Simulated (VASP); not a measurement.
# ZnS (P6_3mc) in VASP: a series of runs, part 2 of 2

VASP 6.6.1.

**5. Relaxation of shape and atoms at fixed volume, PBE (18.98 Å³/atom)**

INCAR reads:

```
PREC = Accurate ; ENCUT = 600
EDIFF = 1E-6 ; ISMEAR = 0
SIGMA = 0.02 ; LREAL = False
LASPH = True ; NELM = 80
ALGO = Normal ; ISIF = 4
LWAVE = False ; LCHARG = False
GGA = PE ; IBRION = 2
NSW = 50 ; EDIFFG = -0.01
```

KPOINTS reads:

```
regular mesh
0
Gamma
  12 12 6
```

POSCAR reads:

```
ZnS
1.0
    3.7669914800      0.0000000000      0.0000000000
   -1.8834957400      3.2623103176      0.0000000000
    0.0000000000      0.0000000000      6.1766170132
Zn S
2 2
Direct
    0.3333333333      0.6666666667      0.0052197925
    0.6666666667      0.3333333333      0.5052197925
    0.3333333333      0.6666666667      0.3797802075
    0.6666666667      0.3333333333      0.8797802075
```

Potentials or basis: VASP PAW PBE potentials, release 64 (Zn, S).

The run is started by

```bash
> cat potpaw_PBE.64/Zn/POTCAR potpaw_PBE.64/S/POTCAR > POTCAR
> mpirun -np 1 vasp_std > vasp.out
```

OUTCAR:

```text
PREC = Accurate
   ENCUT = 600
   EDIFF = 1E-6
   ISMEAR = 0
   LREAL = False
   LASPH = True
   NELM = 80
   ISIF = 4
   GGA = PE
   IBRION = 2
   NSW = 50
   EDIFFG = -0.01

 ion  position               nearest neighbor table
   1  0.333  0.667  0.005-   4 2.31   4 2.31   4 2.31   3 2.31
   2  0.667  0.333  0.505-   3 2.31   3 2.31   3 2.31   4 2.31
   3  0.333  0.667  0.380-   2 2.31   2 2.31   2 2.31   1 2.31
   4  0.667  0.333  0.880-   1 2.31   1 2.31   1 2.31   2 2.31

  LATTYP: Found a hexagonal cell.
 ALAT       =     3.7669914800
 C/A-ratio  =     1.6396684320

  Lattice vectors:

 A1 = (   3.7669914800,   0.0000000000,   0.0000000000)
 A2 = (  -1.8834957400,   3.2623103176,   0.0000000000)
 A3 = (   0.0000000000,   0.0000000000,   6.1766170132)

Analysis of symmetry for initial positions (statically):
=====================================================================
 Subroutine PRICEL returns:
 Original cell was already a primitive cell.

 Routine SETGRP: Setting up the symmetry group for a
 hexagonal supercell.

 Subroutine GETGRP returns: Found 12 space group operations
 (whereof  6 operations were pure point group operations)
 out of a pool of 24 trial point group operations.

The static configuration has the point symmetry C_3v.
 The point group associated with its full space group is C_6v.

Analysis of symmetry for dynamics (positions and initial velocities):
=====================================================================
 Subroutine PRICEL returns:
 Original cell was already a primitive cell.

 Routine SETGRP: Setting up the symmetry group for a
 hexagonal supercell.

 Subroutine GETGRP returns: Found 12 space group operations
 (whereof  6 operations were pure point group operations)
 out of a pool of 24 trial point group operations.

The dynamic configuration has the point symmetry C_3v.
 The point group associated with its full space group is C_6v.

 Subroutine INISYM returns: Found 12 space group operations
 (whereof  6 operations are pure point group operations),
 and found     1 'primitive' translations

----------------------------------------------------------------------------------------

                                     Primitive cell

  volume of cell :      75.9050

  direct lattice vectors                    reciprocal lattice vectors
     3.766991480  0.000000000  0.000000000     0.265463834  0.153265616  0.000000000
    -1.883495740  3.262310318  0.000000000     0.000000000  0.306531232  0.000000000
     0.000000000  0.000000000  6.176617013     0.000000000  0.000000000  0.161900924

  length of vectors
     3.766991480  3.766991480  6.176617013     0.306531232  0.306531232  0.161900924

  position of ions in fractional coordinates (direct lattice)
     0.333333333  0.666666667  0.005219793
     0.666666667  0.333333333  0.505219793
     0.333333333  0.666666667  0.379780207
     0.666666667  0.333333333  0.879780207

  ion indices of the primitive-cell ions
   primitive index   ion index
                 1           1
                 2           2
[... 33 lines left out ...]
  0.166667 -0.000000  0.000000      6.000000
  0.250000  0.000000  0.000000      6.000000
  0.333333 -0.000000  0.000000      6.000000
  0.416667 -0.000000  0.000000      6.000000
[... 16 lines left out ...]
  0.250000  0.000000  0.166667     12.000000
  0.333333 -0.000000  0.166667     12.000000
 [... further k-points ...]
   k-points           NKPTS =     76   k-points in BZ     NKDIM =     76   number of bands    NBANDS=     22
   number of dos      NEDOS =    301   number of ions     NIONS =      4
   total plane-waves  NPLWV =  45000
   dimension x,y,z NGX =    30 NGY =   30 NGZ =   50
   dimension x,y,z NGXF=    60 NGYF=   60 NGZF=  100
   ions per type =               2   2
   NGX,Y,Z   is equivalent  to a cutoff of  13.24, 13.24, 13.46 a.u.
   NGXF,Y,Z  is equivalent  to a cutoff of  26.48, 26.48, 26.92 a.u.
 SYSTEM =  unknown system
   PREC   = accura    normal or accurate (medium, high low for compatibility)
   ISTART =      0    job   : 0-new  1-cont  2-samecut
   ICHARG =      2    charge: 1-file 2-atom 10-const
   ISPIN  =      1    spin polarized calculation?
   LNONCOLLINEAR =      F non collinear calculations
   LSORBIT =      F    spin-orbit coupling
   LASPH  =      T    aspherical Exc in radial PAW
   ENCUT  =  600.0 eV  44.10 Ry    6.64 a.u.   7.52  7.52 12.34*2*pi/ulx,y,z
   NELM   =     80;   NELMIN=  2; NELMDL= -5     # of ELM steps
   EDIFF  = 0.1E-05   stopping-criterion for ELM
   LREAL  =      F    real-space projection
   EDIFFG = -.1E-01   stopping-criterion for IOM
   NSW    =     50    number of steps for IOM
   IBRION =      2    ionic relax: 0-MD 1-quasi-New 2-CG
   NFREE  =      1    steps in history (QN), initial steepest desc. (CG)
   ISIF   =      4    stress and relaxation
   ISYM   =      2    0-nonsym 1-usesym 2-fastsym
   POTIM  = 0.5000    time-step for ionic-motion
   TEBEG  =    0.0;   TEEND  =   0.0 temperature during run
   PSTRESS=    0.0 pullay stress
   NELECT =      36.0000    total number of electrons
   NUPDOWN=      -1.0000    fix difference up-down
   EMIN   =  10.00;   EMAX   =-10.00  energy-range for DOS
   EFERMI =   0.00;   METHOD = LEGACY
   ISMEAR =     0;   SIGMA  =   0.02  broadening in eV -4-tet -1-fermi 0-gaus
   EFERMI_NEDOS =   21; number of points for ismear=-14 and -15
   IALGO  =     38    algorithm
   IMIX   =      4    mixing-type and parameters
     AMIX     =   0.40;   BMIX     =  1.00
     AMIX_MAG =   1.60;   BMIX_MAG =  1.00
  volume/ion in A,a.u.               =      18.98       128.06
  Fermi-wavevector in a.u.,A,eV,Ry     =   1.276690  2.412594 22.176646  1.629937
  Thomas-Fermi vector in A             =   2.409332
   LORBIT       =      0    0 simple, 1 ext, 2 COOP (PROOUT), +10 PAW based schemes
   GGA     = PE    functional components
   LHFCALC =     F    Hartree Fock is set to
   AEXX    =    0.0000 exact exchange contribution
   IVDW    =     0    specifies the selected vdW correction
   LEPSILON=     F    determine dielectric tensor
   LRPA    =     F    only Hartree local field effects (RPA)
 conjugate gradient relaxation of ions
 non-spin polarized calculation
 Gauss-broadening in eV      SIGMA  =   0.02
  energy-cutoff  :      600.00
  volume of cell :       75.91
 maximum number of plane-waves:      2563
   NGX = 15   NGY = 15   NGZ = 25

--------------------------------------- Ionic step        1  -------------------------------------------

 number of electron      35.9999988 magnetization

 Free energy of the ion-electron system (eV)
  ---------------------------------------------------
  ext. energy  EPLUGINS =         0.00000000
  ---------------------------------------------------
  free energy    TOTEN  =       -13.61814131 eV

  energy without entropy =      -13.61814131  energy(sigma->0) =      -13.61814131

------------------------ aborting loop because EDIFF is reached ----------------------------------------

  FORCE on cell =-STRESS in cart. coord.  units (eV):
  Direction    XX          YY          ZZ          XY          YZ          ZX
  --------------------------------------------------------------------------------------
  -------------------------------------------------------------------------------------
  Total        2.3928043      2.3928043      2.4374333      0.0000000     -0.0000000      0.0000000
  in kB       50.5064895     50.5064895     51.4485022      0.0000000     -0.0000000      0.0000000
  external PRESSURE =      50.8204937 kB  Pullay stress =       0.0000000 kB
[... 63 lines left out ...]
--------------------------------------- Ionic step        3  -------------------------------------------

 number of electron      35.9999985 magnetization

 Free energy of the ion-electron system (eV)
  ---------------------------------------------------
  ext. energy  EPLUGINS =         0.00000000
  ---------------------------------------------------
  free energy    TOTEN  =       -13.61825081 eV

  energy without entropy =      -13.61825081  energy(sigma->0) =      -13.61825081

 E-fermi :   2.6364     XC(G=0):  -9.8082

 val. band max:        2.4992796803   @ k =   0.0000   0.0000   0.0000
 cond. band min:       4.8562573205   @ k =   0.0000   0.0000   0.0000
 fundamental gap:      2.3569776402
 Fermi energy:         2.6364028459

 k-point     1 :       0.0000    0.0000    0.0000
  band No.  band energies     occupation
      1     -10.9493      2.00000
      2      -9.9477      2.00000
      3      -4.0155      2.00000
      4      -3.9960      2.00000
      5      -3.9960      2.00000
      6      -3.9070      2.00000
[... 589 lines left out ...]
     21       8.3679      0.00000
     22       8.8567      0.00000

 [... further k-points ...]

------------------------ aborting loop because EDIFF is reached ----------------------------------------

  FORCE on cell =-STRESS in cart. coord.  units (eV):
  Direction    XX          YY          ZZ          XY          YZ          ZX
  --------------------------------------------------------------------------------------
  -------------------------------------------------------------------------------------
  Total        2.4179987      2.4179987      2.4542638      0.0000000      0.0000000      0.0000000
  in kB       51.0382843     51.0382843     51.8037557      0.0000000      0.0000000      0.0000000
  external PRESSURE =      51.2934415 kB  Pullay stress =       0.0000000 kB
[... 19 lines left out ...]
  FREE ENERGIE OF THE ION-ELECTRON SYSTEM (eV)
  ---------------------------------------------------
  free  energy   TOTEN  =       -13.6182508086 eV

  energy  without entropy=      -13.6182508086  energy(sigma->0) =      -13.61825081

 reached required accuracy - stopping structural energy minimisation
```

Wall time 7.5 min (1 thread of Intel Xeon 8259CL, shared host); peak memory 0.29 GiB.

What came out:

```yaml
Free_energy: -13.6183 eV
Energy_gained_by_relaxing: 0.0 meV/atom
Ionic_steps: 3
Pressure_after_relaxing: 5.1 GPa
Largest_force_after_relaxing: 0.003 eV/Å
Band_gap_on_the_k_mesh: 2.36 eV
```

Forces on the atoms (eV/Å):
```
Zn   0.000  0.000 -0.003
Zn   0.000  0.000 -0.003
S    0.000  0.000  0.003
S    0.000  0.000  0.003
```

Step by step:
| step | energy change (eV) | largest force (eV/Å) | pressure (GPa) | volume (Å³) |
| --- | --- | --- | --- | --- |
| 1 | 0.0000 | 0.0151 | 5.08 | 75.91 |
| 2 | -0.0001 | 0.0101 | 5.06 | 75.91 |
| 3 | -0.0001 | 0.0032 | 5.13 | 75.91 |

Final structure:
```xyz
4
Lattice="3.7646 0.0000 0.0000 -1.8823 3.2602 0.0000 0.0000 0.0000 6.1846" Properties=species:S:1:pos:R:3 pbc="T T T"
Zn    0.0000    2.1735    0.0349
Zn    1.8823    1.0867    3.1272
S     0.0000    2.1735    2.3462
S     1.8823    1.0867    5.4384
```

**6. Overview**

```csv
cell,gap on the mesh (eV),pressure (GPa)
"relaxed from a = 3.767, b = 3.767, c = 6.177 Å, angles 90.0, 90.0, 120.0°, 4 atoms, atomic positions A",2.36,5.1
"relaxed from a = 3.807, b = 3.807, c = 6.242 Å, angles 90.0, 90.0, 120.0°, 4 atoms, atomic positions A",2.22,2.4
"relaxed from a = 3.724, b = 3.724, c = 6.120 Å, angles 90.0, 90.0, 120.0°, 4 atoms, atomic positions B",2.51,8.2
```

Alike in all rows: task relaxation of shape and atoms at fixed volume; level PBE; potentials or basis VASP PAW PBE potentials, release 64 (Zn, S); no spin polarisation; k mesh 12 × 12 × 6; cutoff (eV) 600; smearing gaussian 0.02 eV.

Caveats: the relaxation stopped at its first step, so nothing moved (at least some runs).

Absolute energies hang on the potentials; compare differences alone.
